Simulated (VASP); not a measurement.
## P: single point with r2SCAN

Crystal: P.

```
P
1.0
    -1.29718    1.29718    1.29718
     1.29718   -1.29718    1.29718
     1.29718    1.29718   -1.29718
P
1
Direct
  0.00000 0.00000 0.00000
```

This isn't the form of P at room conditions, which is orthorhombic.

| Property | Result |
| --- | --- |
| Program | VASP 6.6.1 |
| Task | single point |
| Functional | r2SCAN |
| Potentials or basis | VASP PAW PBE potentials, release 64 (P) |
| Cutoff | 550 eV |
| k mesh | 24 × 24 × 24 |
| Occupations | gaussian, width 0.1 eV |
| Spin | no spin polarisation |

```yaml
Pressure: 117.5 GPa
Band_gap_on_the_k_mesh: zero (an odd number of electrons rules out a gap without spin polarisation)
```

Levels at points of the mesh, in eV from the Fermi level:
```csv
k point,band 1,band 2,band 3,band 4,band 5,band 6
"(0.00, 0.00, 0.00)",-24.08,14.03,14.03,14.03,14.32,14.32
"(0.50, 0.00, 0.00)",-13.38,-12.80,4.96,6.72,8.82,11.54
"(0.50, 0.50, 0.50)",-4.26,-4.26,-4.26,-0.89,-0.89,1.22
```

Wall time 87 s on 1 thread of Intel Xeon 8481C, with other jobs on the host, peak memory 0.14 GiB.

Caveat: the cell stands under pressure; the PAW data sets were made with another functional, which shifts forces and pressure a little; an odd number of electrons without spin polarisation forces a metal; a magnetic or distorted state may lie lower.
